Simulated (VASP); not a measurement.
C:

```
CELL_PARAMETERS angstrom
2.50320 0.00000 0.00000
-1.25160 2.16783 0.00000
0.00000 0.00000 4.16887
ATOMIC_POSITIONS crystal
C 0.33333 0.66667 0.00023
C 0.66667 0.33333 0.50023
C 0.33333 0.66667 0.37477
C 0.66667 0.33333 0.87477
```

Base run:

```yaml
Program: VASP 6.6.1
Functional: PBE
Potentials_or_basis: VASP PAW PBE potentials, release 64 (C)
Cutoff: 600 eV
k_mesh: 9 × 9 × 6
Occupations: gaussian, width 0.01 eV
Spin: no spin polarisation
```

Its results: band gap on the k mesh 3.31 eV (least direct gap 4.99 eV); pressure 4.2 GPa; largest force 0.015 eV/Å.

**Question.** The run is repeated on the same cell with these changes: functional from PBE to r2SCAN; cutoff from 600 eV to 660 eV; k mesh from 9 × 9 × 6 to 6 × 6 × 2. What comes out?

**Answer.** Band gap on the k mesh 3.56 eV (least direct gap 5.19 eV); pressure 0.6 GPa; largest force 0.074 eV/Å.

Several settings changed at once.

Caveats: some runs use coarse meshes; the cell stands under pressure (at least some runs); an odd mesh through Γ misses points on the zone boundary, where band edges can lie (at least some runs); the PAW data sets were made with another functional, which shifts forces and pressure a little (at least some runs).

Wall times with 4 atoms in the input: PBE single point, 36 s; r2SCAN single point, 64 s. They ran on one MPI rank of AMD EPYC 7R43 (Zen 3). Launch command: `mpirun -np 1 vasp_std > vasp.out`. The times give a sense of scale, and aren't a controlled comparison. The hosts were shared with other jobs.
